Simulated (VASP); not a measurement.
Ru, 2 atoms in the cell. Symmetry: P6_3/mmc, No. 194, hexagonal system. Conventional cell: a = 2.492 Å, b = 2.492 Å, c = 5.118 Å, α = 90.00°, β = 90.00°, γ = 120.00°. Ru (site symmetry -6m2) has 12 Ru at 2.49 to 2.94 Å within 3.3 Å.  This cell differs from its parent crystal: ratio of the length along z to the lengths across it x 1.3, volume and fractional coordinates fixed.

| Property | Result |
| --- | --- |
| Program | VASP 6.6.1 |
| Task | single point |
| Functional | PBE |
| Potentials or basis | VASP PAW PBE potentials, release 64 (Ru_pv) |
| Cutoff | 520 eV |
| k mesh | 30 × 30 × 16 |
| Occupations | gaussian, width 0.15 eV |
| Spin | no spin polarisation |
| Dipole correction | no |
| Further INCAR settings | ALGO = Fast; EDIFF = 1e-06; NBANDS = 21 |

Potentials or basis: VASP PAW PBE potentials, release 64 (Ru_pv).

Run with:

```console
$ cat potpaw_PBE.64/Ru_pv/POTCAR > POTCAR
$ mpirun -np 1 vasp_std > vasp.out
```

Hardware: 1 thread of Intel Xeon 8259CL, with other jobs on the host.

Q: How long does it take, and how much memory?

A: Wall time 11 min on 1 thread of Intel Xeon 8259CL (shared host), peak memory 0.45 GiB. Counts: scf iterations 13, k points 819.
